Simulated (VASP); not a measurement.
# Zr3TiTe (P6/mmm) in VASP: single point with PBE

Aim: the single point of Zr3TiTe with PBE.

Everything below comes from runs of VASP 6.6.1. Logs are shortened: lines on timing, memory, paths and dates and some standing lists are left out, and cuts for length are marked.

## 1. The cell of the first run

The structure is hexagonal, space group P6/mmm (No. 191). The conventional cell has a = 4.667 Å, b = 4.667 Å, c = 6.468 Å, α = 90.00°, β = 90.00°, γ = 120.00°. Within 3.1 Å of Zr (site symmetry mmm) lie 4 Zr at 2.33 Å and 2 Ti at 2.33 Å. Within 3.1 Å of Ti (site symmetry 6/mmm) lie 6 Zr at 2.33 Å. Within 4.3 Å of Te (site symmetry 6/mmm) lie 2 Ti at 3.23 Å and 12 Zr at 3.99 Å.

The cell was generated, and may not be a known phase.

## 2. Single point, PBE

Contents of INCAR:

```
PREC     = Accurate       # precision mode
ENCUT    = 550            # plane-wave cutoff, eV
EDIFF    = 1E-6           # SCF threshold, eV
ISMEAR   = 0              # smearing method
SIGMA    = 0.1            # smearing width, eV
LREAL    = False          # projectors in reciprocal space
LASPH    = True           # aspherical terms in the spheres
NELM     = 300            # most SCF steps
ALGO     = All            # electronic algorithm
ISIF     = 2              # what is computed and relaxed
LWAVE    = False          # write WAVECAR
LCHARG   = False          # write CHGCAR
GGA      = PE             # functional
NBANDS   = 35             # bands
GGA_COMPAT= False        
ISEARCH  = 1            
KPAR     = 4
```

Contents of KPOINTS:

```
Automatic mesh
0
Gamma
  6 6 4
```

Contents of POSCAR:

```
Zr3TiTe
1.0
    4.6669044800      0.0000000000      0.0000000000
   -2.3334522400      4.0416578300      0.0000000000
    0.0000000000      0.0000000000      6.4678174200
Zr Ti Te
3 1 1
Direct
    0.5000000000      0.0000000000      0.0000000000
    0.0000000000      0.5000000000      0.0000000000
    0.5000000000      0.5000000000      0.0000000000
    0.0000000000      0.0000000000      0.0000000000
    0.0000000000      0.0000000000      0.5000000000
```

Potentials or basis: VASP PAW PBE potentials, release 64 (Zr_sv, Ti_sv, Te).

Launch:

```
$ cat potpaw_PBE.64/Zr_sv/POTCAR potpaw_PBE.64/Ti_sv/POTCAR potpaw_PBE.64/Te/POTCAR > POTCAR
$ mpirun -np 4 vasp_std > vasp.out
```

OUTCAR:

```text
PREC = Accurate
   ENCUT = 550
   EDIFF = 1E-6
   ISMEAR = 0
   LREAL = False
   LASPH = True
   NELM = 300
   ISIF = 2
   GGA = PE

 ion  position               nearest neighbor table
   1  0.500  0.000  0.000-   2 2.33   3 2.33   3 2.33   2 2.33   4 2.33   4 2.33
   2  0.000  0.500  0.000-   1 2.33   4 2.33   4 2.33   1 2.33   3 2.33   3 2.33
   3  0.500  0.500  0.000-   1 2.33   4 2.33   1 2.33   4 2.33   2 2.33   2 2.33
   4  0.000  0.000  0.000-   2 2.33   3 2.33   2 2.33   3 2.33   1 2.33   1 2.33   5 3.23   5 3.23

   5  0.000  0.000  0.500-   4 3.23   4 3.23

  LATTYP: Found a hexagonal cell.
 ALAT       =     4.6669044800
 C/A-ratio  =     1.3858902507

  Lattice vectors:

 A1 = (   4.6669044800,   0.0000000000,   0.0000000000)
 A2 = (  -2.3334522400,   4.0416578300,   0.0000000000)
 A3 = (   0.0000000000,   0.0000000000,   6.4678174200)

Analysis of symmetry for initial positions (statically):
=====================================================================
 Subroutine PRICEL returns:
 Original cell was already a primitive cell.

 Routine SETGRP: Setting up the symmetry group for a
 hexagonal supercell.

 Subroutine GETGRP returns: Found 24 space group operations
 (whereof 24 operations were pure point group operations)
 out of a pool of 24 trial point group operations.

The static configuration has the point symmetry D_6h.

Analysis of symmetry for dynamics (positions and initial velocities):
=====================================================================
 Subroutine PRICEL returns:
 Original cell was already a primitive cell.

 Routine SETGRP: Setting up the symmetry group for a
 hexagonal supercell.

 Subroutine GETGRP returns: Found 24 space group operations
 (whereof 24 operations were pure point group operations)
 out of a pool of 24 trial point group operations.

The dynamic configuration has the point symmetry D_6h.

 Subroutine INISYM returns: Found 24 space group operations
 (whereof 24 operations are pure point group operations),
 and found     1 'primitive' translations

----------------------------------------------------------------------------------------

                                     Primitive cell

  volume of cell :     121.9962

  direct lattice vectors                    reciprocal lattice vectors
     4.666904480  0.000000000  0.000000000     0.214274795  0.123711611  0.000000000
    -2.333452240  4.041657830  0.000000000     0.000000000  0.247423221  0.000000000
     0.000000000  0.000000000  6.467817420     0.000000000  0.000000000  0.154611662

  length of vectors
     4.666904480  4.666904474  6.467817420     0.247423221  0.247423221  0.154611662

  position of ions in fractional coordinates (direct lattice)
     0.500000000  0.000000000  0.000000000
     0.000000000  0.500000000  0.000000000
     0.500000000  0.500000000  0.000000000
     0.000000000  0.000000000  0.000000000
     0.000000000  0.000000000  0.500000000

  ion indices of the primitive-cell ions
   primitive index   ion index
                 1           1
                 2           2
                 3           3
                 4           4
                 5           5

----------------------------------------------------------------------------------------

 KPOINTS: Automatic mesh

Automatic generation of k-mesh.
 Grid dimensions read from file:
 generate k-points for:    6    6    4

 Generating k-lattice:

  Cartesian coordinates                     Fractional coordinates (reciprocal lattice)
     0.035712466  0.020618602  0.000000000     0.166666667  0.000000000  0.000000000
     0.000000000  0.041237204  0.000000000     0.000000000  0.166666667  0.000000000
     0.000000000  0.000000000  0.038652915     0.000000000  0.000000000  0.250000000

  Length of vectors
     0.041237204  0.041237204  0.038652915

  Shift w.r.t. Gamma in fractional coordinates (k-lattice)
     0.000000000  0.000000000  0.000000000

 Subroutine IBZKPT returns following result:
 ===========================================

 Found     21 irreducible k-points:

 Following reciprocal coordinates:
            Coordinates               Weight
  0.000000  0.000000  0.000000      1.000000
  0.166667  0.000000  0.000000      6.000000
  0.333333 -0.000000  0.000000      6.000000
  0.500000 -0.000000  0.000000      3.000000
  0.166667  0.166667  0.000000      6.000000
  0.333333  0.166667  0.000000     12.000000
[... 13 lines left out ...]
  0.333333  0.166667  0.500000     12.000000
  0.333333  0.333333  0.500000      2.000000
   k-points           NKPTS =     21   k-points in BZ     NKDIM =     21   number of bands    NBANDS=     35
   number of dos      NEDOS =    301   number of ions     NIONS =      5
   total plane-waves  NPLWV =  64800
   dimension x,y,z NGX =    36 NGY =   36 NGZ =   50
   dimension x,y,z NGXF=    72 NGYF=   72 NGZF=  100
   ions per type =               3   1   1
   NGX,Y,Z   is equivalent  to a cutoff of  12.82, 12.82, 12.85 a.u.
   NGXF,Y,Z  is equivalent  to a cutoff of  25.65, 25.65, 25.70 a.u.
 SYSTEM =  unknown system
   PREC   = accura    normal or accurate (medium, high low for compatibility)
   ISTART =      0    job   : 0-new  1-cont  2-samecut
   ICHARG =      2    charge: 1-file 2-atom 10-const
   ISPIN  =      1    spin polarized calculation?
   LNONCOLLINEAR =      F non collinear calculations
   LSORBIT =      F    spin-orbit coupling
   LASPH  =      T    aspherical Exc in radial PAW
   ENCUT  =  550.0 eV  40.42 Ry    6.36 a.u.   8.92  8.92 12.37*2*pi/ulx,y,z
   NELM   =    300;   NELMIN=  2; NELMDL= -5     # of ELM steps
   EDIFF  = 0.1E-05   stopping-criterion for ELM
   LREAL  =      F    real-space projection
[... 7 lines left out ...]
   TEBEG  =    0.0;   TEEND  =   0.0 temperature during run
   PSTRESS=    0.0 pullay stress
   NELECT =      54.0000    total number of electrons
   NUPDOWN=      -1.0000    fix difference up-down
   EMIN   =  10.00;   EMAX   =-10.00  energy-range for DOS
   EFERMI =   0.00;   METHOD = LEGACY
   ISMEAR =     0;   SIGMA  =   0.10  broadening in eV -4-tet -1-fermi 0-gaus
   EFERMI_NEDOS =   21; number of points for ismear=-14 and -15
   IALGO  =     58    algorithm
   IMIX   =      4    mixing-type and parameters
     AMIX     =   0.40;   BMIX     =  1.00
     AMIX_MAG =   1.60;   BMIX_MAG =  1.00
  volume/ion in A,a.u.               =      24.40       164.65
  Fermi-wavevector in a.u.,A,eV,Ry     =   1.247644  2.357705 21.179040  1.556616
  Thomas-Fermi vector in A             =   2.381767
   LORBIT       =      0    0 simple, 1 ext, 2 COOP (PROOUT), +10 PAW based schemes
   GGA     = PE    functional components
   LHFCALC =     F    Hartree Fock is set to
   AEXX    =    0.0000 exact exchange contribution
   IVDW    =     0    specifies the selected vdW correction
   LEPSILON=     F    determine dielectric tensor
   LRPA    =     F    only Hartree local field effects (RPA)
 non-spin polarized calculation
 Gauss-broadening in eV      SIGMA  =   0.10
  energy-cutoff  :      550.00
  volume of cell :      122.00
 maximum number of plane-waves:      3590
 NGX is ok and might be reduce to    36

 number of electron      53.9999998 magnetization

 Free energy of the ion-electron system (eV)
  ---------------------------------------------------
  ext. energy  EPLUGINS =         0.00000000
  ---------------------------------------------------
  free energy    TOTEN  =       -22.70213264 eV

  energy without entropy =      -22.66976560  energy(sigma->0) =      -22.68594912

 E-fermi :   7.0236     XC(G=0):  -9.8871

 val. band max:        7.0161869693   @ k =   0.3333   0.3333   0.5000
 cond. band min:       7.0456039147   @ k =   0.5000  -0.0000   0.0000
 fundamental gap:      0.0294169454
 Fermi energy:         7.0235524964

 k-point     1 :       0.0000    0.0000    0.0000
  band No.  band energies     occupation
      1     -49.1495      2.00000
      2     -42.3438      2.00000
      3     -40.6176      2.00000
      4     -40.6176      2.00000
      5     -26.5198      2.00000
      6     -26.5198      2.00000
[... 27 lines left out ...]
     34      11.5487      0.00000
     35      11.5487      0.00000

 k-point     2 :       0.1667    0.0000    0.0000
  band No.  band energies     occupation
      1     -49.1449      2.00000
      2     -42.2709      2.00000
      3     -40.7488      2.00000
      4     -40.6239      2.00000
      5     -26.4367      2.00000
      6     -26.3476      2.00000
[... 27 lines left out ...]
     34      10.6959      0.00000
     35      11.2650      0.00000

 k-point     3 :       0.3333   -0.0000    0.0000
  band No.  band energies     occupation
      1     -49.1355      2.00000
      2     -42.0743      2.00000
      3     -41.0595      2.00000
      4     -40.6363      2.00000
      5     -26.2643      2.00000
      6     -25.9732      2.00000
[... 27 lines left out ...]
     34       9.9857      0.00000
     35      10.1791      0.00000

 k-point     4 :       0.5000   -0.0000    0.0000
  band No.  band energies     occupation
      1     -49.1308      2.00000
      2     -41.9130      2.00000
      3     -41.2765      2.00000
      4     -40.6425      2.00000
      5     -26.1747      2.00000
      6     -25.7625      2.00000
[... 27 lines left out ...]
     34       9.5587      0.00000
     35      10.1290      0.00000

 k-point     5 :       0.1667    0.1667    0.0000
  band No.  band energies     occupation
      1     -49.1378      2.00000
      2     -42.1317      2.00000
      3     -40.9802      2.00000
      4     -40.6268      2.00000
      5     -26.2934      2.00000
      6     -26.0909      2.00000
[... 524 lines left out ...]
 k-point    19 :       0.1667    0.1667    0.5000
  band No.  band energies     occupation
      1     -49.1378      2.00000
      2     -42.1317      2.00000
      3     -40.9802      2.00000
      4     -40.6268      2.00000
      5     -26.2934      2.00000
      6     -26.0909      2.00000
[... 27 lines left out ...]
     34      10.7857      0.00000
     35      11.0431      0.00000

 k-point    20 :       0.3333    0.1667    0.5000
  band No.  band energies     occupation
      1     -49.1308      2.00000
      2     -41.9004      2.00000
      3     -41.3045      2.00000
      4     -40.6267      2.00000
      5     -26.1211      2.00000
      6     -25.8407      2.00000
[... 27 lines left out ...]
     34      10.5703      0.00000
     35      10.9117      0.00000

 k-point    21 :       0.3333    0.3333    0.5000
  band No.  band energies     occupation
      1     -49.1285      2.00000
      2     -41.6235      2.00000
      3     -41.6235      2.00000
      4     -40.6148      2.00000
      5     -25.9189      2.00000
      6     -25.9189      2.00000
[... 27 lines left out ...]
     34       9.2529      0.00000
     35       9.2529      0.00000

------------------------ aborting loop because EDIFF is reached ----------------------------------------

  FORCE on cell =-STRESS in cart. coord.  units (eV):
  Direction    XX          YY          ZZ          XY          YZ          ZX
  --------------------------------------------------------------------------------------
  -------------------------------------------------------------------------------------
  Total       49.2275838     49.2275836    -10.0025241      0.0000000     -0.0000000      0.0000000
  in kB      646.5065002    646.5064981   -131.3632799      0.0000000     -0.0000000      0.0000000
  external PRESSURE =     387.2165728 kB  Pullay stress =       0.0000000 kB

 VOLUME and BASIS-vectors are now :
 -----------------------------------------------------------------------------
  energy-cutoff  :      550.00
  volume of cell :      122.00
      direct lattice vectors                 reciprocal lattice vectors
     4.666904480  0.000000000  0.000000000     0.214274795  0.123711611  0.000000000
    -2.333452240  4.041657830  0.000000000     0.000000000  0.247423221  0.000000000
     0.000000000  0.000000000  6.467817420     0.000000000  0.000000000  0.154611662

 POSITION                                       TOTAL-FORCE (eV/Angst)
 -----------------------------------------------------------------------------------
      2.33345      0.00000      0.00000         0.000000      0.000000      0.000000
     -1.16673      2.02083      0.00000        -0.000000      0.000000      0.000000
      1.16673      2.02083      0.00000         0.000000      0.000000      0.000000
      0.00000      0.00000      0.00000        -0.000000      0.000000      0.000000
      0.00000      0.00000      3.23391        -0.000000      0.000000      0.000000
 -----------------------------------------------------------------------------------
    total drift:                                0.000000      0.000000     -0.000000

  FREE ENERGIE OF THE ION-ELECTRON SYSTEM (eV)
  ---------------------------------------------------
  free  energy   TOTEN  =       -22.7021326431 eV

  energy  without entropy=      -22.6697784882  energy(sigma->0) =      -22.68595557
```

Run time: 58 s. Hardware: 4 MPI ranks of AMD EPYC 9R45 (Zen 5), shared host; peak memory 0.35 GiB.

Results:

| Item | Value |
| --- | --- |
| Free energy | -22.7021 eV |
| Pressure | 38.7 GPa |
| Band gap on the k mesh | zero (bands 27 and 28 overlap by 0.81 eV) |

Stress tensor (GPa, compression positive):
```
 64.65   0.00   0.00
  0.00  64.65   0.00
  0.00   0.00 -13.14
```

Levels at points of the mesh, in eV from the Fermi level:
```tsv
k point	band 24	band 25	band 26	band 27	band 28	band 29	band 30	band 31
(0.00, 0.00, 0.00)	-2.79	-2.44	-1.73	-0.35	-0.35	1.38	1.38	2.12
(0.50, 0.00, 0.00)	-1.08	-0.92	-0.65	0.02	0.05	1.13	1.45	1.46
(0.00, 0.00, 0.50)	-3.40	-2.39	0.15	0.15	1.23	1.38	1.38	1.71
(0.50, 0.00, 0.50)	-1.21	-0.79	-0.59	-0.03	0.05	0.36	1.45	1.93
```

Caveat: the stress differs along the axes, from -13 to 65 GPa; spin-orbit coupling is left out, which moves the levels of the heavy elements.

The gap in the log of VASP goes by the Fermi energy; the results here count the filled bands.